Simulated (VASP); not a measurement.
The system is Lu2BiN2.

```xyz
5
Lattice="0.0000 3.9443 0.0000 3.9443 0.0000 0.0000 1.9721 1.9721 -6.2981" Properties=species:S:1:pos:R:3 pbc="T T T"
N     3.9443    1.9721   -3.1490
N     1.9721    3.9443   -3.1490
Lu    1.9721    1.9721   -1.9650
Lu    3.9443    3.9443   -4.3331
Bi    0.0000    0.0000    0.0000
```

* Program: VASP 6.6.1
* Task: relaxation of cell and atoms
* Functional: PBE
* Potentials or basis: VASP PAW PBE potentials, release 64 (N, Lu, Bi_d)
* Cutoff: 600 eV
* k mesh: 5 × 5 × 5
* Occupations: fermi-dirac, width 0.1 eV
* Spin: no spin polarisation

At the start: pressure -4.7 GPa; volume 19.60 Å³/atom.

Where does the relaxation end?

Over 19 steps the energy falls by 175.4 meV/atom and the volume is 19.44 Å³/atom (-0.8 %); space group I4/mmm (No. 139, to 0.1 Å) before and after.

Step by step:
```
step  energy change (eV)  largest force (eV/Å)  pressure (GPa)  volume (Å³)
   1              0.0000                2.2521           -4.75        97.98
   2             -0.2692                0.4404            7.28        89.98
   3             -0.2972                0.9326            3.99        91.74
   4             -0.5285                0.6009            2.81        94.93
   5             -0.7511                0.5787            0.27       104.80
   6             -0.7723                0.3363            0.76       102.58
   7             -0.7932                0.1931           -3.12       104.96
   8             -0.8005                0.0244           -1.90       104.16
   9             -0.8394                0.0384           -1.54       102.18
  10             -0.8672                0.1246           -0.82        99.20
  11             -0.8675                0.1324           -0.73        98.89
  12             -0.8714                0.2445            0.67        97.51
  13             -0.8718                0.2179            0.32        97.83
  14             -0.8760                0.0784            0.04        97.66
  15             -0.8765                0.0083           -0.07        97.58
  16             -0.8765                0.0124           -0.06        97.59
  17             -0.8767                0.0095           -0.07        97.46
  18             -0.8768                0.0006            0.04        97.07
  19             -0.8768                0.0030            0.04        97.20
```

Final structure:
```xyz
5
Lattice="0.0000 4.1565 0.0000 4.1565 0.0000 0.0000 2.0782 2.0782 -5.6261" Properties=species:S:1:pos:R:3 pbc="T T T"
N     4.1565    2.0782   -2.8131
N     2.0782    4.1565   -2.8131
Lu    2.0782    2.0782   -2.0185
Lu    4.1565    4.1565   -3.6076
Bi    0.0000    0.0000    0.0000
```

Run time: the PBE cell relaxation behind this (5 atoms in its input) needed 51 min on one MPI rank of virtual AMD Turin. Command: `mpirun -np 1 vasp_std > vasp.out`. The host was shared with other jobs.
